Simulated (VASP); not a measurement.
Runs of VASP 6.6.1 on MoS2. The structure is that of space group P6_3/mmc (No. 194), or close to it. The cells are those of the table. 

| cell | smearing | gap on the mesh (eV) | pressure (GPa) | largest force (eV/Å) |
| --- | --- | --- | --- | --- |
| a = 3.110, b = 3.110, c = 13.073 Å, angles 90.0, 90.0, 120.0°, 6 atoms | methfessel-paxton 0.171 eV | 1.19 | -3.2 | 0.92 |
| a = 3.142, b = 3.142, c = 12.696 Å, angles 90.0, 90.0, 120.0°, 6 atoms | methfessel-paxton 0.149 eV | 1.03 | -1.6 | 0.29 |
| a = 3.110, b = 3.110, c = 12.947 Å, angles 90.0, 90.0, 120.0°, 6 atoms | methfessel-paxton 0.166 eV | 1.15 | -1.8 | 0.65 |
| a = 3.204, b = 3.204, c = 12.193 Å, angles 90.0, 90.0, 120.0°, 6 atoms | methfessel-paxton 0.0768 eV | 0.55 | (a) | 0.49 |
| a = 3.173, b = 3.173, c = 12.570 Å, angles 90.0, 90.0, 120.0°, 6 atoms | methfessel-paxton 0.139 eV | 0.96 | (b) | 0.20 |

Alike in all rows: task single point; level PBEsol; potentials or basis VASP PAW PBE potentials, release 64 (Mo_sv, S); no spin polarisation; k mesh 12 × 12 × 2; cutoff (eV) 520.

**Question.** Fill in the values left out.

**Answer.** (a) -0.9; (b) -2.8.

Caveats: the PAW data sets were made with another functional, which shifts forces and pressure a little; this functional lacks dispersion, which binds layers or chains, so the pressure and a relaxed spacing across them are unreliable; the stress differs along the axes, from -9 to -0 GPa (at least some runs); the stress differs along the axes, from -7 to 1 GPa (at least some runs); the stress differs along the axes, from -4 to 5 GPa (at least some runs).

A k mesh can miss the band edges, and the runs leave out spin-orbit coupling on Mo.

Time and hardware: 5 timed runs behind this (PBEsol single point; inputs of 6 atoms) needed 70 to 92 s of wall time each (median 88 s), on one MPI rank of Intel Xeon Platinum 8488C (Sapphire Rapids). Launch command: `mpirun -np 1 vasp_std > vasp.out`. The hosts were shared with other jobs.
